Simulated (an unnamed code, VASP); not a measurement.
# EuAlIr in VASP and in the unnamed code

The input INCAR:

```
SYSTEM = EuAlIr
ALGO = Normal
EDIFF = 1E-7
EDIFFG = -0.04
ENCUT = 600
GGA = PE
IBRION = 2
ISIF = 3
ISMEAR = 0
ISPIN = 2
LASPH = .TRUE.
LCHARG = .FALSE.
LMAXMIX = 6
LORBIT = 11
LREAL = .FALSE.
LWAVE = .FALSE.
MAGMOM = 7 0 0
NELM = 150
NSW = 90
PREC = Accurate
SIGMA = 0.1
```

KPOINTS

```
k-points
0
G
  6 6 4
  0 0 0
```

Contents of POSCAR:

```
EuAlIr
1.0
    4.0515630500      0.0000000000      0.0000000000
   -2.0257815300      3.5087565300      0.0000000000
    0.0000000000      0.0000000000      4.0228121000
Eu Al Ir
1 1 1
Direct
    0.6666666700      0.3333333300      0.5000000000
    0.3333333300      0.6666666700      0.0000000000
    0.0000000000      0.0000000000      0.0000000000
```

Input for the unnamed code:

```yaml
crystal:
  lattice:
    - [4.05156305, 0.0, 0.0]
    - [-2.02578153, 3.50875653, 0.0]
    - [0.0, 0.0, 4.0228121]
  atoms:
    - { symbol: Eu, position: [0.66666667, 0.33333333, 0.5], spin: 7.0 }
    - { symbol: Al, position: [0.33333333, 0.66666667, 0.0] }
    - { symbol: Ir, position: [0.0, 0.0, 0.0] }
basis:
  ecutwfc: 420
kpoints:
  mp_grid: { grid: [6, 6, 4] }
hamiltonian:
  xc: pbe
scf:
  occupations: { method: gaussian, width: 0.1 }
  lower_state_search: "off"
output:
  forces: true
  stress: true
  eigenvalues: true
  populations: true
magnetization:
  spin_polarized: true
relax:
  adjacent_minimum: "off"
  f_tol: 0.04
  max_steps: 70
  cell: { stress_tol: 0.4 }
```

Change from the starting cell: species swapped into the NdNiAs type (P-6m2, No. 187).

Alike in both runs: task relaxation of cell and atoms; functional PBE; k mesh 6 × 6 × 4; occupations gaussian, width 0.1 eV; collinear spin.

|  | VASP | unnamed code |
| --- | --- | --- |
| version | VASP 6.6.1 | unnamed code |
| potentials or method | VASP PAW PBE potentials, release 64 (Eu, Al, Ir), cutoff 600 eV | scalar-relativistic, plane waves, PAW |
| valence electrons in the cell | 29 | 37 |

The unnamed code gave:

```
gap on the k mesh at the Fermi level, each at its own relaxed structure (eV)  : none
net moment per atom (μB)                                                      : 2.27
size of the moment on the site where the two differ most (μB)                 : 6.67
relaxed volume (Å³/atom)                                                      : 22.34
relaxed length of the cell vector where the two differ most in proportion (Å) : 4.282
```

Task: Estimate VASP's values.

Result: gap on the k mesh at the Fermi level, each at its own relaxed structure (eV): none; net moment per atom (μB): 2.27; size of the moment on the site where the two differ most (μB): 6.46; relaxed volume (Å³/atom): 22.33; relaxed length of the cell vector where the two differ most in proportion (Å): 4.280.

Site moments also hang on the region over which each program counts them. A gap of «none» marks a metal or a gap that the smearing closes. VASP's potentials hold 29 valence electrons a cell and the unnamed code's 37, so a difference there can come from the potentials and not from the codes.

The k mesh is coarse, so the values compare programs but aren't converged. Spin-orbit coupling is off throughout. Noted on VASP's run: the volume moved by over 15 %.

Run times:

- unnamed code: 50 s of wall time on 1 thread of an Arm Neoverse V2, started by `dft run input.yaml --threads 1 --pin off --max-ram 2048MiB --backend cpu --events-out ev --progress --plain --runs-dir out`.

Each run was timed once on a host shared with other jobs, which can slow it. The unnamed code's time covers its whole relaxation, of 5 steps. The unnamed code was a development build.
